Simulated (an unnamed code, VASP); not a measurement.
# CdF2 in VASP and in the unnamed code

The input INCAR:

```
SYSTEM = CdF2
  PREC = Accurate
  ENCUT = 520
  EDIFF = 1E-6
  ISMEAR = 0
  SIGMA = 0.05
  LREAL = .FALSE.
  LASPH = .TRUE.
  NELM = 80
  ALGO = Normal
  ISIF = 2
  LWAVE = .FALSE.
  LCHARG = .FALSE.
  GGA = PS
  NBANDS = 20
```

File KPOINTS:

```
Automatic mesh
0
G
  8 8 8
  0 0 0
```

File POSCAR:

```
CdF2
1.0
    0.0000000000      2.6320422130      2.4783309478
    2.6320422130      0.0000000000      2.4783309478
    2.6320422130      2.6320422130      0.0000000000
Cd F
1 2
Direct
    0.0000000000      0.0000000000      0.0000000000
    0.2500000000      0.2500000000      0.2500000000
    0.7500000000      0.7500000000      0.7500000000
```

Input for the unnamed code:

```yaml
crystal:
  lattice:
    - [0.0, 2.632042213, 2.4783309478]
    - [2.632042213, 0.0, 2.4783309478]
    - [2.632042213, 2.632042213, 0.0]
  atoms:
    - { symbol: Cd, position: [0.0, 0.0, 0.0] }
    - { symbol: F, position: [0.25, 0.25, 0.25] }
    - { symbol: F, position: [0.75, 0.75, 0.75] }
basis:
  ecutwfc: 520.0
kpoints:
  mp_grid: { grid: [8, 8, 8] }
hamiltonian:
  xc: pbesol
scf:
  occupations: { method: gaussian, width: 0.05 }
output:
  forces: true
  stress: true
  eigenvalues: true
```

Alike in both runs: task single point; functional PBEsol; k mesh 8 × 8 × 8; occupations gaussian, width 0.05 eV; no spin polarisation.

|  | VASP | unnamed code |
| --- | --- | --- |
| version | VASP 6.6.1 | unnamed code |
| potentials or method | VASP PAW PBE potentials, release 64 (Cd, F) | scalar-relativistic, plane waves, PAW |
| plane-wave cutoff (eV) | 520 | 520 |
| valence electrons in the cell | 26 | 34 |

VASP gave:

- gap on the k mesh at the Fermi level (eV): 3.25
- least direct gap on the mesh (eV): 3.55
- pressure (GPa): 20.4
- traceless stress, the component that is largest in VASP (GPa): 4.87

Question: Which values does the unnamed code return?

Answer: gap on the k mesh at the Fermi level (eV): 3.30; least direct gap on the mesh (eV): 3.59; pressure (GPa): 18.8; traceless stress, the component that is largest in VASP (GPa): 5.00.

VASP's potentials were made for PBE, not for PBEsol. VASP's potentials hold 26 valence electrons a cell and the unnamed code's 34, so a difference there can come from the potentials and not from the codes.

Run times:

|  | VASP | unnamed code |
| --- | --- | --- |
| wall time | not given | 2.9 s |
| run on | 1 core | 1 thread |
| processor | Intel Xeon Platinum 8259CL (Skylake/Cascade Lake) | Arm Neoverse V1 |
| launch command | `mpirun -np 1 vasp_std > vasp.out` | `dft run input.yaml --threads 1 --pin off --max-ram 2048MiB --backend cpu --events-out ev --progress --plain --runs-dir out` |

Each time is that of a single run on a shared host, so it is rough. A time includes anything else that the run computed. The unnamed code was a development build.
